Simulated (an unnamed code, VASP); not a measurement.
**MnS: VASP beside the unnamed code**

The input POSCAR:

```
MnS
1.0
    3.9865930000      0.0000000000      0.0000000000
   -1.9932960000      3.4524930000      0.0000000000
    0.0000000000      0.0000000000      6.4308250000
Mn S
2 2
Direct
    0.3333000000      0.6667000000      0.0000000000
    0.6666000000      0.3333000000      0.5000000000
    0.3333000000      0.6667000000      0.3750000000
    0.6666000000      0.3333000000      0.8750000000
```

INCAR.step1

```
  ALGO = Normal
  EDIFF = 1E-4
  ENCUT = 520
  GGA = PE
  ISMEAR = -1
  LASPH = T
  LCHARG = F
  LREAL = F
  LWAVE = T
  NBANDS = 27
  NELM = 80
  PREC = Accurate
  SIGMA = 0.1
```

The input INCAR.step2:

```
  ALGO = Normal
  EDIFF = 1E-6
  ENCUT = 520
  ISIF = 2
  ISMEAR = -1
  ISTART = 1
  LASPH = T
  LCHARG = T
  LELF = T
  LMIXTAU = T
  LREAL = F
  LVHAR = T
  LWAVE = F
  METAGGA = R2SCAN
  NBANDS = 27
  NELM = 80
  PREC = Accurate
  SIGMA = 0.1
```

File KPOINTS:

```
k-points
0
Gamma
  10 10 5
```

Input for the unnamed code:

```yaml
crystal:
  lattice:
    - [3.986593, 0.0, 0.0]
    - [-1.993296, 3.452493, 0.0]
    - [0.0, 0.0, 6.430825]
  atoms:
    - { symbol: Mn, position: [0.3333, 0.6667, 0.0] }
    - { symbol: Mn, position: [0.6666, 0.3333, 0.5] }
    - { symbol: S, position: [0.3333, 0.6667, 0.375] }
    - { symbol: S, position: [0.6666, 0.3333, 0.875] }
  symmetry: { tolerance: 0.0003 }
kpoints:
  mp_grid: { grid: [10, 10, 5], shift: [0, 0, 0] }
  band_path:
    path:
      - [0.0, 0.0, 0.0]
      - [0.49999988, 1.6e-07, 0.0]
      - [0.33333325, 0.33333357, 0.0]
      - [0.0, 0.0, 0.0]
      - [0.0, 0.0, 0.5]
      - [0.49999988, 1.6e-07, 0.5]
      - [0.33333325, 0.33333357, 0.5]
      - [0.0, 0.0, 0.5]
      - [0.49999988, 1.6e-07, 0.5]
      - [0.49999988, 1.6e-07, 0.0]
      - [0.33333325, 0.33333357, 0.5]
    npoints: 6
magnetization:
  spin_polarized: false
scf:
  occupations: { method: fermi_dirac }
  lower_state_search: "off"
  max_iter: 200
hamiltonian:
  pseudopotentials: { kind: paw }
  xc: r2scan
basis:
  ecutwfc: 500
  fft_grid_basis: typed
output:
  forces: true
  stress: true
  eigenvalues: true
  bader: true
  populations: true
  elf: true
  write_potential: true
  volumetric_format: npy
  dos:
    e_range: [-12, 8]
    de: 0.05
    projected: { site_lists: { Mn: [Mn], S: [S] } }
checkpoint:
  read: saved_state
```

Alike in both runs: task single point; functional r2SCAN; k mesh 10 × 10 × 5; no spin polarisation.

|  | VASP | unnamed code |
| --- | --- | --- |
| version | VASP 6.6.1 | unnamed code |
| potentials or method | VASP PAW PBE potentials, release 64 (Mn_pv, S) | PAW plane waves |
| plane-wave cutoff (eV) | 520 | 500 |
| occupations | fermi-dirac, width 0.1 eV | fermi-dirac |
| valence electrons in the cell | 38 | 42 |

|  | VASP | unnamed code | unnamed code less VASP |
| --- | --- | --- | --- |
| pressure (GPa) | -20.7 | -20.8 | -0.10 |
| traceless stress, the component that is largest in VASP (GPa) | 1.13 | 1.14 | +0.011 |
| rms of the force components (eV/Å) | 0.144 | 0.132 | -0.0124 |

VASP's potentials were made for PBE, not for r2SCAN. Atom by atom the forces differ by 0.012 eV/Å (rms over components). VASP's potentials hold 38 valence electrons a cell and the unnamed code's 42, so a difference there can come from the potentials and not from the codes. The unnamed code's warnings: structure snapped to symmetry.
